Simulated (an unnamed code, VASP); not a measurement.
## One calculation of RbBr, two programs

POSCAR

```
RbBr
1.0
    0.0000000000      3.5982209037      3.5982209037
    3.5982209037      0.0000000000      3.5982209037
    3.5982209037      3.5982209037      0.0000000000
Rb Br
1 1
Direct
    0.0000000000      0.0000000000      0.0000000000
    0.5000000000      0.5000000000      0.5000000000
```

File INCAR.step1:

```
  PREC = Accurate
  ENCUT = 520
  ISMEAR = 0
  SIGMA = 0.01
  LREAL = F
  LASPH = T
  NELM = 100
  NBANDS = 15
  GGA = PE
  ALGO = Normal
  EDIFF = 1E-4
  LWAVE = T
  LCHARG = F
```

INCAR.step2

```
  PREC = Accurate
  ENCUT = 520
  EDIFF = 1E-6
  ISMEAR = 0
  SIGMA = 0.01
  LREAL = F
  LASPH = T
  NELM = 100
  ALGO = Normal
  ISIF = 2
  LWAVE = F
  LCHARG = F
  METAGGA = R2SCAN
  LMIXTAU = T
  NBANDS = 15
  ISTART = 1
```

File KPOINTS:

```
Automatic mesh
0
Gamma
  6 6 6
```

Input for the unnamed code:

```yaml
crystal:
  lattice:
    - [0.0, 3.5982209037, 3.5982209037]
    - [3.5982209037, 0.0, 3.5982209037]
    - [3.5982209037, 3.5982209037, 0.0]
  atoms:
    - { symbol: Rb, position: [0.0, 0.0, 0.0] }
    - { symbol: Br, position: [0.5, 0.5, 0.5] }
kpoints:
  mp_grid: { grid: [6, 6, 6] }
  band_path:
    path:
      - [0.0, 0.0, 0.0]
      - [0.5, 0.0, 0.5]
      - [0.625, 0.25, 0.625]
      - [0.375, 0.375, 0.75]
      - [0.5, 0.5, 0.5]
      - [0.5, 0.25, 0.75]
    npoints: 1
hamiltonian:
  xc: r2scan
scf:
  occupations: { method: fixed }
  n_extra_bands: 4
output:
  forces: true
  stress: true
  eigenvalues: true
```

Change from the starting cell: hydrostatic strain +4.0%.

Alike in both runs: task single point; functional r2SCAN; k mesh 6 × 6 × 6; no spin polarisation.

|  | VASP | unnamed code |
| --- | --- | --- |
| version | VASP 6.6.1 | unnamed code |
| potentials or method | VASP PAW PBE potentials, release 64 (Rb_sv, Br) | plane waves, PAW |
| plane-wave cutoff (eV) | 520 | 500 |
| occupations | gaussian, width 0.01 eV | fixed |
| valence electrons in the cell | 16 | 16 |

|  | VASP | unnamed code | unnamed code less VASP |
| --- | --- | --- | --- |
| gap on the k mesh at the Fermi level (eV) | 4.62 | 4.62 | 0.000 |
| pressure (GPa) | -1.2 | -1.2 | -0.01 |

VASP's potentials were made for PBE, not for r2SCAN.
